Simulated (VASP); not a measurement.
## Al3GaN4: single point with PBE

Crystal: Al3GaN4.

```
Al Ga N
1.0
     3.35223   -4.74076    0.00000
     3.35223    4.74076    0.00000
     0.00000    0.00000    3.35223
Al Ga N
3 1 4
Direct
  0.00000 0.00000 0.00000
  0.00000 0.50000 0.50000
  0.50000 0.00000 0.50000
  0.50000 0.50000 0.00000
  0.75000 0.25000 0.00000
  0.25000 0.75000 0.00000
  0.75000 0.75000 0.50000
  0.25000 0.25000 0.50000
```

```json
{
 "Program": "VASP 6.6.1",
 "Task": "single point",
 "Functional": "PBE",
 "Potentials or basis": "VASP PAW PBE potentials, release 64 (Al, Ga_d, N)",
 "Cutoff": "520 eV",
 "k mesh": "4 × 4 × 6",
 "Occupations": "gaussian, width 0.1 eV",
 "Spin": "collinear spin, ferromagnetic start",
 "Starting moments": "[0.0, 0.0, 0.0, 0.0, 1.0, 1.0, 1.0, 1.0] μB"
}
```

```yaml
Pressure: -40.4 GPa
Largest_force: 0.530 eV/Å
Band_gap_on_the_k_mesh: zero (filled and empty bands overlap)
Net_moment: 0.00 μB per cell
Valence_electrons_inside_the_program's_atomic_spheres: Al 0.55, 0.54 (each value once); Ga 11.25; N 3.53
```

Forces in eV/Å, atoms in the order of the input:
```
Al   0.000  0.000  0.000
Al   0.000  0.000  0.000
Al   0.000  0.000  0.000
Ga   0.000  0.000  0.000
N    0.000 -0.386  0.000
N    0.000  0.386  0.000
N    0.530  0.000  0.000
N   -0.530  0.000  0.000
```

Stress tensor (GPa, compression positive):
```
-40.43   0.00   0.00
  0.00 -40.50   0.00
  0.00   0.00 -40.33
```

Levels at points of the mesh, in eV from the Fermi level:
Spin up:
```
           k point  band 18  band 19  band 20  band 21  band 22  band 23  band 24  band 25
(0.00, 0.00, 0.00)    -0.28    -0.26    -0.09    -0.09    -0.09     0.56     3.49     3.49
(0.50, 0.00, 0.00)    -0.33    -0.33    -0.18    -0.18     2.38     2.93     3.11     3.25
(0.50, 0.50, 0.00)    -1.03    -1.02    -0.58    -0.34     2.63     3.20     4.93     5.15
(0.00, 0.00, 0.50)    -2.55    -2.44    -0.58    -0.33     3.12     3.88     5.04     5.15
(0.50, 0.00, 0.50)    -1.27    -1.25    -1.19    -1.08     2.13     3.24     3.26     3.33
(0.50, 0.50, 0.50)    -0.51    -0.50    -0.28    -0.27    -0.18     0.83     3.49     3.49
```
Spin down:
```
           k point  band 17  band 18  band 19  band 20  band 21  band 22  band 23  band 24  band 25  band 26
(0.00, 0.00, 0.00)    -0.29    -0.28    -0.26    -0.09    -0.09    -0.09     0.56     3.49     3.49     6.05
(0.50, 0.00, 0.00)    -1.15    -0.33    -0.33    -0.18    -0.18     2.38     2.93     3.11     3.25     6.43
(0.50, 0.50, 0.00)    -1.06    -1.03    -1.02    -0.58    -0.34     2.63     3.20     4.92     5.15     5.20
(0.00, 0.00, 0.50)    -3.06    -2.55    -2.44    -0.58    -0.33     3.12     3.88     5.04     5.15     5.21
(0.50, 0.00, 0.50)    -2.30    -1.27    -1.25    -1.19    -1.08     2.13     3.24     3.26     3.33     6.42
(0.50, 0.50, 0.50)    -1.81    -0.51    -0.50    -0.28    -0.27    -0.18     0.83     3.49     3.49     6.07
```

It took 91 s on 1 thread of Intel(R) Xeon(R) 6975P-C (Granite Rapids) (shared host), peak memory 0.38 GiB.

Caveat: the cell stands under tension; semilocal functionals underestimate gaps, so a narrow gap can read as zero.
